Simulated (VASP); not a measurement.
Crystal: Sb2Te2O3.

```
CELL_PARAMETERS angstrom
3.04177 1.75617 4.64995
-3.04177 1.75617 4.64995
0.00000 -3.51233 4.64995
ATOMIC_POSITIONS crystal
Sb 0.50000 0.50000 0.50000
Sb 0.00000 0.00000 0.00000
Te 0.72045 0.72045 0.72045
Te 0.27955 0.27955 0.27955
O 0.00000 0.00000 0.50000
O 0.50000 0.00000 0.00000
O 0.00000 0.50000 0.00000
```

The cell was generated, and may not be a known phase.

```yaml
Program: VASP 6.6.1
Task: relaxation of cell and atoms
Functional: PBE
Potentials_or_basis: VASP PAW PBE potentials, release 64 (Sb, Te, O)
Cutoff: 600 eV
k_mesh: 3 × 3 × 3
Occupations: gaussian, width 0.15 eV
Spin: no spin polarisation
```

At the start: pressure -9.5 GPa; volume 21.29 Å³/atom.

Question: How do energy, volume and symmetry change on relaxing?

Answer: Over 11 steps the energy falls by 169.6 meV/atom and the volume is 17.81 Å³/atom (-16.4 %); space group R-3m (No. 166, to 0.1 Å) before and after.

The path:
```tsv
step	energy change (eV)	largest force (eV/Å)	pressure (GPa)	volume (Å³)
1	0.0000	0.9515	-9.55	149.04
2	-0.6775	0.6993	4.40	123.31
3	-0.7446	0.2262	0.21	128.49
4	-0.9600	0.1439	0.70	125.67
5	-0.9600	0.5704	5.91	116.33
6	-1.1211	0.0280	2.01	121.90
7	-1.1335	0.1821	3.02	120.04
8	-1.1322	0.7199	-2.44	126.38
9	-1.1672	0.4543	0.14	123.12
10	-1.1850	0.1747	-0.08	124.14
11	-1.1870	0.0385	-0.16	124.65
```

Final structure:
```
CELL_PARAMETERS angstrom
2.71870 1.56964 4.86819
-2.71870 1.56964 4.86819
0.00000 -3.13929 4.86819
ATOMIC_POSITIONS crystal
Sb 0.50000 0.50000 0.50000
Sb 0.00000 0.00000 0.00000
Te 0.72516 0.72516 0.72516
Te 0.27484 0.27484 0.27484
O 0.00000 0.00000 0.50000
O 0.50000 0.00000 0.00000
O 0.00000 0.50000 0.00000
```

Caveat: the k points lie up to 0.47 Å⁻¹ apart in the final cell, too coarse for converged energies and pressures of a metal; the volume moved by over 15 % at a fixed basis, so the end points are rough; the relaxation stopped at a loose force limit of 0.08 eV/Å, so its end isn't a converged minimum.

Time and hardware: the PBE cell relaxation behind this (7 atoms in its input) took 13 min (wall time) on one MPI rank of Intel Xeon 8481C. Launch command: `mpirun -np 1 vasp_std > vasp.out`. The host was shared with other jobs, which can slow a run.
